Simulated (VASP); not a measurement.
The system is FeCo.

```
Fe Co
1.0
     2.85700    0.00000    0.00000
     0.00000    2.85700    0.00000
     0.00000    0.00000    2.85700
Fe Co
1 1
Direct
  0.50000 0.50000 0.50000
  0.00000 0.00000 0.00000
```

Base run:

```yaml
Program: VASP 6.6.1
Functional: PBE
Potentials_or_basis: VASP PAW PBE potentials, release 64 (Fe, Co)
Cutoff: 600 eV
k_mesh: 8 × 8 × 8
Occupations: methfessel-paxton, width 0.1 eV
Spin: collinear spin, ferromagnetic start
Starting_moments: "[3.5, 2.5] μB"
```

Its results: pressure -2.1 GPa.

Problem. The run is repeated on the same cell with these changes: spin from collinear spin, ferromagnetic start to no spin polarisation; further incar settings from ALGO = Normal; EDIFF = 1e-06; NBANDS = 20 to ALGO = Normal; EDIFF = 1e-06; NBANDS = 16. What comes out?

Solution. Pressure -21.0 GPa.

Caveats: the cell stands under tension (at least some runs).

Time and hardware: of two timed runs behind this (PBE single point; inputs of 2 atoms), the shorter took 6.3 s of wall time and the longer 13 s, on one MPI rank of Intel Xeon 6975P-C (Granite Rapids). Launch command: `mpirun -np 1 vasp_std > vasp.out`. The hosts were shared with other jobs.
